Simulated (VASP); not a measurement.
# Be3ZnSe (I4mm) in VASP: further runs

Runs on Be3ZnSe. Level: PBE. Tasks: single point.

All numbers are computed with VASP 6.6.1; they aren't measurements. Logs are shortened: lines on timing, memory, paths and dates and some standing lists are left out, and cuts for length are marked.

## (1) The cell of the first run

The structure is tetragonal, space group I4mm (No. 107). The conventional cell has a = 3.546 Å, b = 3.546 Å, c = 10.558 Å, α = 90.00°, β = 90.00°, γ = 90.00°. Be (site symmetry 2mm) has 6 Be at 2.23 to 2.51 Å and 2 Se at 2.34 Å and 2 Zn at 2.40 Å within 2.9 Å. Within 2.9 Å of Be (site symmetry 4mm) lie 4 Be at 2.23 Å and 1 Se at 2.40 Å and 4 Zn at 2.52 Å. Within 3.3 Å of Zn (site symmetry 4mm) lie 8 Be at 2.40 to 2.52 Å and 5 Se at 3.14 to 3.30 Å. Within 3.3 Å of Se (site symmetry 4mm) lie 5 Be at 2.34 to 2.40 Å and 5 Zn at 3.14 to 3.30 Å.

The cell was generated, and may not be a known phase.

## (2) Single point, PBE

INCAR

```
SYSTEM = Be3ZnSe
PREC = Accurate
ENCUT = 600
EDIFF = 1E-6
ISMEAR = 0
SIGMA = 0.2
LREAL = .False.
LASPH = .True.
NELM = 120
ALGO = Normal
ISIF = 2
LWAVE = .False.
LCHARG = .False.
GGA = PE
NBANDS = 20
GGA_COMPAT = .False.
```

KPOINTS

```
Automatic mesh
0
Gamma
  5 5 5
  0 0 0
```

POSCAR

```
Be3ZnSe
1.0
    0.0000000000      2.5074418685      5.2792401861
    2.5074462289      0.0000000000      5.2792401861
    2.5074462289      2.5074418685      0.0000000000
Be Zn Se
3 1 1
Direct
    0.2272400309      0.2272400309      0.2727599691
    0.7272400309      0.7272400309      0.7727599691
    0.5991354499      0.5991354499      0.4008645501
    1.0744255111      1.0744255111     -0.0744255111
    0.3719463772      0.3719463772      0.6280536228
```

Potentials or basis: VASP PAW PBE potentials, release 64 (Be, Zn, Se).

Launch:

```console
> cat potpaw_PBE.64/Be/POTCAR potpaw_PBE.64/Zn/POTCAR potpaw_PBE.64/Se/POTCAR > POTCAR
> mpirun -np 1 vasp_std > vasp.out
```

OUTCAR:

```text
SYSTEM = Be3ZnSe
   PREC = Accurate
   ENCUT = 600
   EDIFF = 1E-6
   ISMEAR = 0
   LREAL = .False.
   LASPH = .True.
   NELM = 120
   ISIF = 2
   GGA = PE

 ion  position               nearest neighbor table
   1  0.227  0.227  0.273-   3 2.23   3 2.23   5 2.34   5 2.34   4 2.40   4 2.40
   2  0.727  0.727  0.773-   3 2.23   3 2.23   5 2.34   5 2.34   4 2.40   4 2.40
   3  0.599  0.599  0.401-   1 2.23   1 2.23   2 2.23   2 2.23   5 2.40   4 2.52   4 2.52   4 2.52
                             4 2.52
   4  0.074  0.074  0.926-   1 2.40   1 2.40   2 2.40   2 2.40   3 2.52   3 2.52   3 2.52   3 2.52

   5  0.372  0.372  0.628-   2 2.34   2 2.34   1 2.34   1 2.34   3 2.40

  LATTYP: Found a body centered tetragonal cell.
 ALAT       =     3.5460613806
 C/A-ratio  =     2.9775232967

  Lattice vectors:

 A1 = (  -2.5074462289,   0.0000000000,   5.2792401861)
 A2 = (   2.5074462289,   0.0000000000,   5.2792401861)
 A3 = (   0.0000000000,   2.5074418685,  -5.2792401861)

Analysis of symmetry for initial positions (statically):
=====================================================================
 Subroutine PRICEL returns:
 Original cell was already a primitive cell.

 Routine SETGRP: Setting up the symmetry group for a
 body centered tetragonal supercell.

 Subroutine GETGRP returns: Found  8 space group operations
 (whereof  8 operations were pure point group operations)
 out of a pool of 16 trial point group operations.

The static configuration has the point symmetry C_4v.

Analysis of symmetry for dynamics (positions and initial velocities):
=====================================================================
 Subroutine PRICEL returns:
 Original cell was already a primitive cell.

 Routine SETGRP: Setting up the symmetry group for a
 body centered tetragonal supercell.

 Subroutine GETGRP returns: Found  8 space group operations
 (whereof  8 operations were pure point group operations)
 out of a pool of 16 trial point group operations.

The dynamic configuration has the point symmetry C_4v.

 Subroutine INISYM returns: Found  8 space group operations
 (whereof  8 operations are pure point group operations),
 and found     1 'primitive' translations

----------------------------------------------------------------------------------------

                                     Primitive cell

  volume of cell :      66.3841

  direct lattice vectors                    reciprocal lattice vectors
     0.000000000  2.507441868  5.279240186    -0.199406071  0.199406417  0.094710599
     2.507446229  0.000000000  5.279240186     0.199406071 -0.199406417  0.094710599
     2.507446229  2.507441868  0.000000000     0.199406071  0.199406417 -0.094710599

  length of vectors
     5.844453924  5.844455794  3.546061381     0.297482433  0.297482433  0.297482433

  position of ions in fractional coordinates (direct lattice)
     0.227240031  0.227240031  0.272759969
     0.727240031  0.727240031  0.772759969
     0.599135450  0.599135450  0.400864550
     0.074425511  0.074425511  0.925574489
     0.371946377  0.371946377  0.628053623

  ion indices of the primitive-cell ions
   primitive index   ion index
                 1           1
                 2           2
                 3           3
                 4           4
                 5           5

----------------------------------------------------------------------------------------

 KPOINTS: Automatic mesh

Automatic generation of k-mesh.
 Grid dimensions read from file:
 generate k-points for:    5    5    5

 Generating k-lattice:

  Cartesian coordinates                     Fractional coordinates (reciprocal lattice)
    -0.039881214  0.039881283  0.018942120     0.200000000  0.000000000  0.000000000
     0.039881214 -0.039881283  0.018942120     0.000000000  0.200000000  0.000000000
     0.039881214  0.039881283 -0.018942120     0.000000000  0.000000000  0.200000000

  Length of vectors
     0.059496487  0.059496487  0.059496487

  Shift w.r.t. Gamma in fractional coordinates (k-lattice)
     0.000000000  0.000000000  0.000000000

 Subroutine IBZKPT returns following result:
 ===========================================

 Found     18 irreducible k-points:

 Following reciprocal coordinates:
            Coordinates               Weight
  0.000000  0.000000  0.000000      1.000000
  0.200000 -0.000000 -0.000000      8.000000
  0.400000  0.000000  0.000000      8.000000
  0.200000  0.200000  0.000000      2.000000
  0.400000  0.200000 -0.000000      8.000000
 -0.400000  0.200000  0.000000      8.000000
[... 10 lines left out ...]
 -0.400000  0.000000  0.400000      8.000000
 -0.400000  0.200000  0.400000      8.000000
   k-points           NKPTS =     18   k-points in BZ     NKDIM =     18   number of bands    NBANDS=     20
   number of dos      NEDOS =    301   number of ions     NIONS =      5
   total plane-waves  NPLWV =  64512
   dimension x,y,z NGX =    48 NGY =   48 NGZ =   28
   dimension x,y,z NGXF=    96 NGYF=   96 NGZF=   56
   ions per type =               3   1   1
   NGX,Y,Z   is equivalent  to a cutoff of  13.65, 13.65, 13.13 a.u.
   NGXF,Y,Z  is equivalent  to a cutoff of  27.31, 27.31, 26.25 a.u.
 SYSTEM =  Be3ZnSe
   PREC   = accura    normal or accurate (medium, high low for compatibility)
   ISTART =      0    job   : 0-new  1-cont  2-samecut
   ICHARG =      2    charge: 1-file 2-atom 10-const
   ISPIN  =      1    spin polarized calculation?
   LNONCOLLINEAR =      F non collinear calculations
   LSORBIT =      F    spin-orbit coupling
   LASPH  =      T    aspherical Exc in radial PAW
   ENCUT  =  600.0 eV  44.10 Ry    6.64 a.u.  11.67 11.67  7.08*2*pi/ulx,y,z
   NELM   =    120;   NELMIN=  2; NELMDL= -5     # of ELM steps
   EDIFF  = 0.1E-05   stopping-criterion for ELM
   LREAL  =      F    real-space projection
   EDIFFG = 0.1E-04   stopping-criterion for IOM
   NSW    =      0    number of steps for IOM
   IBRION =     -1    ionic relax: 0-MD 1-quasi-New 2-CG
   NFREE  =      0    steps in history (QN), initial steepest desc. (CG)
   ISIF   =      2    stress and relaxation
   ISYM   =      2    0-nonsym 1-usesym 2-fastsym
   POTIM  = 0.5000    time-step for ionic-motion
   TEBEG  =    0.0;   TEEND  =   0.0 temperature during run
   PSTRESS=    0.0 pullay stress
   NELECT =      24.0000    total number of electrons
   NUPDOWN=      -1.0000    fix difference up-down
   EMIN   =  10.00;   EMAX   =-10.00  energy-range for DOS
   EFERMI =   0.00;   METHOD = LEGACY
   ISMEAR =     0;   SIGMA  =   0.20  broadening in eV -4-tet -1-fermi 0-gaus
   EFERMI_NEDOS =   21; number of points for ismear=-14 and -15
   IALGO  =     38    algorithm
   IMIX   =      4    mixing-type and parameters
     AMIX     =   0.40;   BMIX     =  1.00
     AMIX_MAG =   1.60;   BMIX_MAG =  1.00
  volume/ion in A,a.u.               =      13.28        89.60
  Fermi-wavevector in a.u.,A,eV,Ry     =   1.166247  2.203888 18.505726  1.360132
  Thomas-Fermi vector in A             =   2.302763
   LORBIT       =      0    0 simple, 1 ext, 2 COOP (PROOUT), +10 PAW based schemes
   GGA     = PE    functional components
   LHFCALC =     F    Hartree Fock is set to
   AEXX    =    0.0000 exact exchange contribution
   IVDW    =     0    specifies the selected vdW correction
   LEPSILON=     F    determine dielectric tensor
   LRPA    =     F    only Hartree local field effects (RPA)
 non-spin polarized calculation
 Gauss-broadening in eV      SIGMA  =   0.20
  energy-cutoff  :      600.00
  volume of cell :       66.38
 maximum number of plane-waves:      2226
   NGX = 23   NGY = 23   NGZ = 15

 number of electron      23.9999999 magnetization

 Free energy of the ion-electron system (eV)
  ---------------------------------------------------
  ext. energy  EPLUGINS =         0.00000000
  ---------------------------------------------------
  free energy    TOTEN  =       -15.52233685 eV

  energy without entropy =      -15.49233354  energy(sigma->0) =      -15.50733520

 E-fermi :   5.1693     XC(G=0): -10.2320

 val. band max:        5.1087712050   @ k =   0.2000  -0.0000  -0.0000
 cond. band min:       5.2171823687   @ k =  -0.4000   0.4000   0.2000
 fundamental gap:      0.1084111637
 Fermi energy:         5.1693061567

 k-point     1 :       0.0000    0.0000    0.0000
  band No.  band energies     occupation
      1     -10.0841      2.00000
      2      -3.4444      2.00000
      3      -2.8928      2.00000
      4      -2.7944      2.00000
      5      -2.7197      2.00000
      6      -2.7197      2.00000
[... 12 lines left out ...]
     19      12.3314      0.00000
     20      12.5623      0.00000

 k-point     2 :       0.2000   -0.0000   -0.0000
  band No.  band energies     occupation
      1      -9.8675      2.00000
      2      -3.4654      2.00000
      3      -2.9156      2.00000
      4      -2.7699      2.00000
      5      -2.7049      2.00000
      6      -2.6133      2.00000
[... 12 lines left out ...]
     19      11.8578      0.00000
     20      12.1924      0.00000

 k-point     3 :       0.4000    0.0000    0.0000
  band No.  band energies     occupation
      1      -9.4573      2.00000
      2      -3.3086      2.00000
      3      -2.9447      2.00000
      4      -2.8017      2.00000
      5      -2.7029      2.00000
      6      -2.6750      2.00000
[... 12 lines left out ...]
     19      11.7686      0.00000
     20      12.2689      0.00000

 k-point     4 :       0.2000    0.2000    0.0000
  band No.  band energies     occupation
      1     -10.0496      2.00000
      2      -4.1041      2.00000
      3      -2.7948      2.00000
      4      -2.7944      2.00000
      5      -2.7120      2.00000
      6      -2.7119      2.00000
[... 12 lines left out ...]
     19      11.1393      0.00000
     20      12.9458      0.00000

 k-point     5 :       0.4000    0.2000   -0.0000
  band No.  band energies     occupation
      1      -9.8183      2.00000
      2      -4.1159      2.00000
      3      -2.8339      2.00000
      4      -2.7779      2.00000
      5      -2.6964      2.00000
      6      -2.6736      2.00000
[... 12 lines left out ...]
     19      11.5493      0.00000
     20      11.6876      0.00000

 k-point     6 :      -0.4000    0.2000    0.0000
  band No.  band energies     occupation
      1      -9.4355      2.00000
      2      -3.3738      2.00000
      3      -3.0377      2.00000
      4      -2.8034      2.00000
      5      -2.7049      2.00000
      6      -2.6705      2.00000
[... 12 lines left out ...]
     19      12.0305      0.00000
     20      13.0919      0.00000

 k-point     7 :      -0.2000    0.2000    0.0000
  band No.  band energies     occupation
      1      -9.4705      2.00000
      2      -3.2773      2.00000
      3      -2.8920      2.00000
      4      -2.7571      2.00000
      5      -2.7009      2.00000
      6      -2.6787      2.00000
[... 12 lines left out ...]
     19      12.2677      0.00000
     20      12.4482      0.00000
[... 139 lines left out ...]
 k-point    14 :      -0.4000    0.4000    0.2000
  band No.  band energies     occupation
      1      -9.6048      2.00000
      2      -3.9678      2.00000
      3      -2.8115      2.00000
      4      -2.7818      2.00000
      5      -2.6981      2.00000
      6      -2.6763      2.00000
[... 12 lines left out ...]
     19      11.8266      0.00000
     20      12.4452      0.00000

 k-point    15 :      -0.2000    0.4000    0.2000
  band No.  band energies     occupation
      1      -9.2523      2.00000
      2      -3.1840      2.00000
      3      -2.9524      2.00000
      4      -2.7894      2.00000
      5      -2.6975      2.00000
      6      -2.6882      2.00000
[... 12 lines left out ...]
     19      13.0356      0.00000
     20      13.3920      0.00000

 k-point    16 :       0.4000    0.0000    0.4000
  band No.  band energies     occupation
      1      -8.9392      2.00000
      2      -3.0050      2.00000
      3      -2.8818      2.00000
      4      -2.8701      2.00000
      5      -2.6950      2.00000
      6      -2.4996      2.00000
[... 12 lines left out ...]
     19      11.6809      0.00000
     20      14.7434      0.00000

 k-point    17 :      -0.4000    0.0000    0.4000
  band No.  band energies     occupation
      1      -8.9262      2.00000
      2      -3.0772      2.00000
      3      -2.8830      2.00000
      4      -2.8249      2.00000
      5      -2.6907      2.00000
      6      -2.5011      2.00000
[... 12 lines left out ...]
     19      13.7948      0.00000
     20      14.4769      0.00000

 k-point    18 :      -0.4000    0.2000    0.4000
  band No.  band energies     occupation
      1      -8.9342      2.00000
      2      -3.0460      2.00000
      3      -2.8660      2.00000
      4      -2.8613      2.00000
      5      -2.6917      2.00000
      6      -2.5001      2.00000
[... 12 lines left out ...]
     19      13.4370      0.00000
     20      14.2918      0.00000

------------------------ aborting loop because EDIFF is reached ----------------------------------------

  FORCE on cell =-STRESS in cart. coord.  units (eV):
  Direction    XX          YY          ZZ          XY          YZ          ZX
  --------------------------------------------------------------------------------------
  -------------------------------------------------------------------------------------
  Total       -0.0264790     -0.0264789      0.2826353      0.0000000      0.0000000     -0.0000000
  in kB       -0.6390704     -0.6390681      6.8213935      0.0000000      0.0000000     -0.0000000
  external PRESSURE =       1.8477517 kB  Pullay stress =       0.0000000 kB

 VOLUME and BASIS-vectors are now :
 -----------------------------------------------------------------------------
  energy-cutoff  :      600.00
  volume of cell :       66.38
      direct lattice vectors                 reciprocal lattice vectors
     0.000000000  2.507441868  5.279240186    -0.199406071  0.199406417  0.094710599
     2.507446229  0.000000000  5.279240186     0.199406071 -0.199406417  0.094710599
     2.507446229  2.507441868  0.000000000     0.199406071  0.199406417 -0.094710599

 POSITION                                       TOTAL-FORCE (eV/Angst)
 -----------------------------------------------------------------------------------
      1.25372      1.25372      2.39931        -0.000000     -0.000000      0.055941
      3.76117      3.76116      7.67855         0.000000      0.000000      0.055941
      2.50745      2.50744      6.32596         0.000000      0.000000     -0.034526
      2.50745      2.50744      0.78582         0.000000      0.000000     -0.066677
      2.50745      2.50744      3.92719         0.000000      0.000000     -0.010679
 -----------------------------------------------------------------------------------
    total drift:                               -0.000050     -0.000050     -0.000649

  FREE ENERGIE OF THE ION-ELECTRON SYSTEM (eV)
  ---------------------------------------------------
  free  energy   TOTEN  =       -15.5223368532 eV

  energy  without entropy=      -15.4923335375  energy(sigma->0) =      -15.50733520
```

It took 42 s on 1 thread of Intel Xeon (Emerald Rapids), shared host; peak memory 0.25 GiB.

What came out:

| Item | Value |
| --- | --- |
| Free energy | -15.5223 eV |
| Pressure | 0.2 GPa |
| Largest force | 0.067 eV/Å |
| Band gap on the k mesh | zero (bands 12 and 13 overlap by 2.47 eV) |

Forces on the atoms (eV/Å):
```
Be   0.000  0.000  0.056
Be   0.000  0.000  0.056
Be   0.000  0.000 -0.035
Zn   0.000  0.000 -0.067
Se   0.000  0.000 -0.011
```

Levels at points of the mesh, in eV from the Fermi level:
| k point | band 9 | band 10 | band 11 | band 12 | band 13 | band 14 | band 15 | band 16 |
| --- | --- | --- | --- | --- | --- | --- | --- | --- |
| (0.00, 0.00, 0.00) | -3.15 | -3.15 | -0.63 | -0.63 | 1.05 | 1.50 | 2.83 | 3.98 |

Caveat: the k points lie up to 0.37 Å⁻¹ apart, too coarse for converged energies and pressures of a metal.

[end of part 1 of 2]

The gap in the log of VASP goes by the Fermi energy; the results here count the filled bands.